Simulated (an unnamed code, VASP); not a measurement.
Si2Ge3 in VASP and in the unnamed code

```xyz
5
Lattice="5.4816 0.0000 0.0000 -2.7408 4.7472 0.0000 0.0000 0.0000 4.7165" Properties=species:S:1:pos:R:3 pbc="T T T"
Si    0.0000    0.0000    0.0000
Si    0.0000    0.0000    2.3582
Ge    2.7408    0.0000    0.0000
Ge   -1.3704    2.3736    0.0000
Ge    1.3704    2.3736    0.0000
```

Alike in both runs: task relaxation of cell and atoms; functional PBE; k mesh 12 × 12 × 8; occupations gaussian, width 0.1 eV; no spin polarisation.

|  | VASP | unnamed code |
| --- | --- | --- |
| version | VASP 6.6.1 | unnamed code |
| potentials or method | VASP PAW PBE potentials, release 64 (Si, Ge_d) | scalar-relativistic, plane waves, PAW |
| plane-wave cutoff (eV) | 600 | 420 |
| valence electrons in the cell | 50 | 50 |

The unnamed code gave:

| Item | Value |
| --- | --- |
| gap on the k mesh at the Fermi level, each at its own relaxed structure (eV) | none |
| relaxed volume (Å³/atom) | 24.41 |
| relaxed length of the cell vector where the two differ most in proportion (Å) | 4.676 |

Task: Estimate VASP's values.

Result: gap on the k mesh at the Fermi level, each at its own relaxed structure (eV): none; relaxed volume (Å³/atom): 24.42; relaxed length of the cell vector where the two differ most in proportion (Å): 4.673.

A gap of «none» marks a metal or a gap that the smearing closes.

Time and hardware:

|  | VASP | unnamed code |
| --- | --- | --- |
| wall time | not given | 57 s |
| run on | 1 core | 1 thread |
| processor | Intel Xeon 6975P-C | Arm Neoverse V2 |
| launch command | `mpirun -np 1 vasp_std > vasp.out` | `dft run input.yaml --threads 1 --pin off --max-ram 2560MiB --backend cpu --events-out ev --progress --plain --runs-dir out` |

Each run was timed once on a shared host, so it is rough. The unnamed code's time covers its whole relaxation, of 4 steps. The unnamed code was a development build.
